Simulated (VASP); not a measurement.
# Al2O3 (R-3c) in VASP: single point with LDA

Aim: the single point of Al2O3 with LDA.

All numbers are computed with VASP 6.6.1; they aren't measurements. Logs are shortened: lines on timing, memory, paths and dates and some standing lists are left out, and cuts for length are marked.

## Step 1: The cell of the first run

Symmetry: R-3c, No. 167, trigonal system. Conventional cell: a = 4.729 Å, b = 4.729 Å, c = 12.890 Å, α = 90.00°, β = 90.00°, γ = 120.00°. Within 2.4 Å of Al (site symmetry 3) lie 6 O at 1.84 to 1.95 Å. O (site symmetry 2) has 4 Al at 1.84 to 1.95 Å within 2.4 Å.

## Step 2: Single point, LDA

Contents of INCAR:

```
SYSTEM = Al2O3
ALGO = Normal ; EDIFF = 1E-6
ENCUT = 600 ; GGA_COMPAT = .FALSE.
ISIF = 2 ; ISMEAR = 0
LASPH = .TRUE. ; LCHARG = .TRUE.
LELF = .TRUE. ; LREAL = .FALSE.
LVHAR = .TRUE. ; LWAVE = .FALSE.
NBANDS = 35 ; NELM = 120
PREC = Accurate ; SIGMA = 0.02
```

Contents of KPOINTS:

```
k-points
0
G
  6 6 6
  0 0 0
```

Contents of POSCAR:

```
Al2O3
1.0
    2.3643500267      1.3650581079      4.2967120094
   -2.3643500267      1.3650581079      4.2967120094
    0.0000000000     -2.7301162652      4.2967119936
Al O
4 6
Direct
    0.3519805804      0.3519805804      0.3519805804
    0.1480194196      0.1480194196      0.1480194196
    0.6480194196      0.6480194196      0.6480194196
    0.8519805804      0.8519805804      0.8519805804
    0.5558300462      0.9441699538      0.2500000000
    0.2500000000      0.5558300462      0.9441699538
    0.9441699538      0.2500000000      0.5558300462
    0.4441699538      0.0558300462      0.7500000000
    0.7500000000      0.4441699538      0.0558300462
    0.0558300462      0.7500000000      0.4441699538
```

Potentials or basis: VASP PAW LDA potentials, release 64 (Al, O).

Started as:

```sh
$ cat potpaw_LDA.64/Al/POTCAR potpaw_LDA.64/O/POTCAR > POTCAR
$ mpirun -np 1 vasp_std > vasp.out
```

OUTCAR:

```text
SYSTEM = Al2O3
   EDIFF = 1E-6
   ENCUT = 600
   ISIF = 2
   ISMEAR = 0
   LASPH = .TRUE.
   LREAL = .FALSE.
   NELM = 120
   PREC = Accurate

 ion  position               nearest neighbor table
   1  0.352  0.352  0.352-   8 1.84  10 1.84   9 1.84   6 1.95   5 1.95   7 1.95   2 2.63   3 2.77
                             3 2.77   3 2.77   2 3.20   2 3.20   2 3.20
   2  0.148  0.148  0.148-   8 1.84   9 1.84  10 1.84   7 1.95   5 1.95   6 1.95   1 2.63   4 2.77
                             4 2.77   4 2.77   1 3.20   1 3.20   1 3.20
   3  0.648  0.648  0.648-   5 1.84   7 1.84   6 1.84   9 1.95   8 1.95  10 1.95   4 2.63   1 2.77
                             1 2.77   1 2.77   4 3.20   4 3.20   4 3.20
   4  0.852  0.852  0.852-   5 1.84   6 1.84   7 1.84  10 1.95   8 1.95   9 1.95   3 2.63   2 2.77
                             2 2.77   2 2.77   3 3.20   3 3.20   3 3.20
   5  0.556  0.944  0.250-   3 1.84   4 1.84   1 1.95   2 1.95
   6  0.250  0.556  0.944-   4 1.84   3 1.84   1 1.95   2 1.95
   7  0.944  0.250  0.556-   3 1.84   4 1.84   2 1.95   1 1.95
   8  0.444  0.056  0.750-   1 1.84   2 1.84   3 1.95   4 1.95
   9  0.750  0.444  0.056-   2 1.84   1 1.84   3 1.95   4 1.95
  10  0.056  0.750  0.444-   1 1.84   2 1.84   4 1.95   3 1.95

  LATTYP: Found a trigonal (rhomboedric) cell.
 ALAT       =     5.0907041535
 COS(alpha) =     0.5685824371

  Lattice vectors:

 A1 = (   2.3643500267,   1.3650581079,   4.2967120094)
 A2 = (  -2.3643500267,   1.3650581079,   4.2967120094)
 A3 = (   0.0000000000,  -2.7301162652,   4.2967119936)

Analysis of symmetry for initial positions (statically):
=====================================================================
 Subroutine PRICEL returns:
 Original cell was already a primitive cell.

 Routine SETGRP: Setting up the symmetry group for a
 trigonal (rhombohedral) supercell.

 Subroutine GETGRP returns: Found 12 space group operations
 (whereof  6 operations were pure point group operations)
 out of a pool of 12 trial point group operations.

The static configuration has the point symmetry S_6 .
 The point group associated with its full space group is D_3d.

Analysis of symmetry for dynamics (positions and initial velocities):
=====================================================================
 Subroutine PRICEL returns:
 Original cell was already a primitive cell.

 Routine SETGRP: Setting up the symmetry group for a
 trigonal (rhombohedral) supercell.

 Subroutine GETGRP returns: Found 12 space group operations
 (whereof  6 operations were pure point group operations)
 out of a pool of 12 trial point group operations.

[... 129 lines left out ...]
   NUPDOWN=      -1.0000    fix difference up-down
   EMIN   =  10.00;   EMAX   =-10.00  energy-range for DOS
   EFERMI =   0.00;   METHOD = LEGACY
   ISMEAR =     0;   SIGMA  =   0.02  broadening in eV -4-tet -1-fermi 0-gaus
   EFERMI_NEDOS =   21; number of points for ismear=-14 and -15
   IALGO  =     38    algorithm
   IMIX   =      4    mixing-type and parameters
     AMIX     =   0.40;   BMIX     =  1.00
     AMIX_MAG =   1.60;   BMIX_MAG =  1.00
  volume/ion in A,a.u.               =       8.32        56.15
  Fermi-wavevector in a.u.,A,eV,Ry     =   1.362820  2.575356 25.269799  1.857278
  Thomas-Fermi vector in A             =   2.489276
   LORBIT       =      0    0 simple, 1 ext, 2 COOP (PROOUT), +10 PAW based schemes
   GGA     = CA    functional components
   LHFCALC =     F    Hartree Fock is set to
   AEXX    =    0.0000 exact exchange contribution
   IVDW    =     0    specifies the selected vdW correction
   LEPSILON=     F    determine dielectric tensor
   LRPA    =     F    only Hartree local field effects (RPA)
 non-spin polarized calculation
 Gauss-broadening in eV      SIGMA  =   0.02
  energy-cutoff  :      600.00
  volume of cell :       83.21
 maximum number of plane-waves:      2799
 NGX is ok and might be reduce to    42

 number of electron      48.0000003 magnetization

 Free energy of the ion-electron system (eV)
  ---------------------------------------------------
  ext. energy  EPLUGINS =         0.00000000
  ---------------------------------------------------
  free energy    TOTEN  =       -83.12602526 eV

  energy without entropy =      -83.12602526  energy(sigma->0) =      -83.12602526

 E-fermi :   6.1524     XC(G=0): -12.2701

 val. band max:        6.0676544506   @ k =   0.0000   0.0000   0.0000
 cond. band min:      12.5143269754   @ k =   0.0000   0.0000   0.0000
 fundamental gap:      6.4466725248
 Fermi energy:         6.1524414269

 k-point     1 :       0.0000    0.0000    0.0000
  band No.  band energies     occupation
      1     -13.1223      2.00000
      2     -10.6032      2.00000
      3     -10.2967      2.00000
      4     -10.2967      2.00000
      5      -9.9540      2.00000
      6      -9.9540      2.00000
[... 901 lines left out ...]
     34      19.3875      0.00000
     35      19.5830      0.00000

 [... further k-points ...]

------------------------ aborting loop because EDIFF is reached ----------------------------------------

  FORCE on cell =-STRESS in cart. coord.  units (eV):
  Direction    XX          YY          ZZ          XY          YZ          ZX
  --------------------------------------------------------------------------------------
  -------------------------------------------------------------------------------------
  Total        0.2999632      0.2999632      0.2045302      0.0000000      0.0000000      0.0000000
  in kB        5.7760124      5.7760124      3.9383803      0.0000000      0.0000000      0.0000000
  external PRESSURE =       5.1634684 kB  Pullay stress =       0.0000000 kB

 VOLUME and BASIS-vectors are now :
 -----------------------------------------------------------------------------
  energy-cutoff  :      600.00
  volume of cell :       83.21
      direct lattice vectors                 reciprocal lattice vectors
     2.364350027  1.365058108  4.296712009     0.211474610  0.122094923  0.077578701
    -2.364350027  1.365058108  4.296712009    -0.211474610  0.122094923  0.077578701
     0.000000000 -2.730116265  4.296711994     0.000000000 -0.244189846  0.077578699

 POSITION                                       TOTAL-FORCE (eV/Angst)
 -----------------------------------------------------------------------------------
      0.00000     -0.00000      4.53708         0.000000      0.000000     -0.001374
      0.00000     -0.00000      1.90799         0.000000     -0.000000      0.001374
      0.00000     -0.00000      8.35306         0.000000     -0.000000      0.001374
      0.00000     -0.00000     10.98215         0.000000      0.000000     -0.001374
     -0.91817      1.36506      7.51925        -0.005331      0.000000      0.000000
     -0.72309     -1.47769      7.51925         0.002666     -0.004617     -0.000000
      1.64126      0.11263      7.51925         0.002666      0.004617      0.000000
      0.91817     -1.36506      5.37089         0.005331      0.000000      0.000000
      0.72309      1.47769      5.37089        -0.002666      0.004617      0.000000
     -1.64126     -0.11263      5.37089        -0.002666     -0.004617     -0.000000
 -----------------------------------------------------------------------------------
    total drift:                                0.000000     -0.000000     -0.000000

  FREE ENERGIE OF THE ION-ELECTRON SYSTEM (eV)
  ---------------------------------------------------
  free  energy   TOTEN  =       -83.1260252585 eV

  energy  without entropy=      -83.1260252585  energy(sigma->0) =      -83.12602526
```

OSZICAR:

```text
N       E                     dE             d eps       ncg     rms          rms(c)
DAV:   1     0.237256805429E+03    0.23726E+03   -0.27770E+04  2240   0.147E+03
DAV:   2    -0.782474867061E+02   -0.31550E+03   -0.30454E+03  2843   0.303E+02
DAV:   3    -0.914994925589E+02   -0.13252E+02   -0.13206E+02  2909   0.623E+01
DAV:   4    -0.915967777916E+02   -0.97285E-01   -0.97228E-01  2816   0.614E+00
DAV:   5    -0.915976629562E+02   -0.88516E-03   -0.88496E-03  2820   0.584E-01    0.177E+01
DAV:   6    -0.833206168220E+02    0.82770E+01   -0.28608E+01  2727   0.284E+01    0.634E+00
DAV:   7    -0.832135775197E+02    0.10704E+00   -0.89225E-01  2693   0.461E+00    0.322E+00
DAV:   8    -0.831331812862E+02    0.80396E-01   -0.80470E-02  2799   0.209E+00    0.743E-01
DAV:   9    -0.831259807678E+02    0.72005E-02   -0.13690E-02  2920   0.612E-01    0.269E-01
DAV:  10    -0.831260438548E+02   -0.63087E-04   -0.50678E-04  2644   0.136E-01    0.662E-02
DAV:  11    -0.831260250891E+02    0.18766E-04   -0.12861E-04  2760   0.661E-02    0.262E-02
DAV:  12    -0.831260252585E+02   -0.16941E-06   -0.37803E-06  2713   0.131E-02
   1 F= -.83126025E+02 E0= -.83126025E+02  d E =-.818139E-12
```

stdout:

```text
POSCAR found type information on POSCAR AlO
 POSCAR found :  2 types and      10 ions
 scaLAPACK will be used
 LDA part: xc-table for (Slater(with rela. corr.)+CA(PZ))
 , standard interpolation
 POSCAR, INCAR and KPOINTS ok, starting setup
 FFT: planning ... GRIDC
 FFT: planning ... GRID_SOFT
 FFT: planning ... GRID
 WAVECAR not read
 entering main loop
```

Run time: 2.2 min. Hardware: 1 thread of Intel Xeon (Emerald Rapids), shared host; peak memory 0.25 GiB.

Results:

```yaml
Free_energy: -83.1260 eV
Pressure: 0.5 GPa
Largest_force: 0.005 eV/Å
Band_gap_on_the_k_mesh: 6.45 eV
```

Forces on the atoms (eV/Å):
```
Al   0.000  0.000 -0.001
Al   0.000  0.000  0.001
Al   0.000  0.000  0.001
Al   0.000  0.000 -0.001
O   -0.005  0.000  0.000
O    0.003 -0.005  0.000
O    0.003  0.005  0.000
O    0.005  0.000  0.000
O   -0.003  0.005  0.000
O   -0.003 -0.005  0.000
```

A k mesh can miss the band edges.
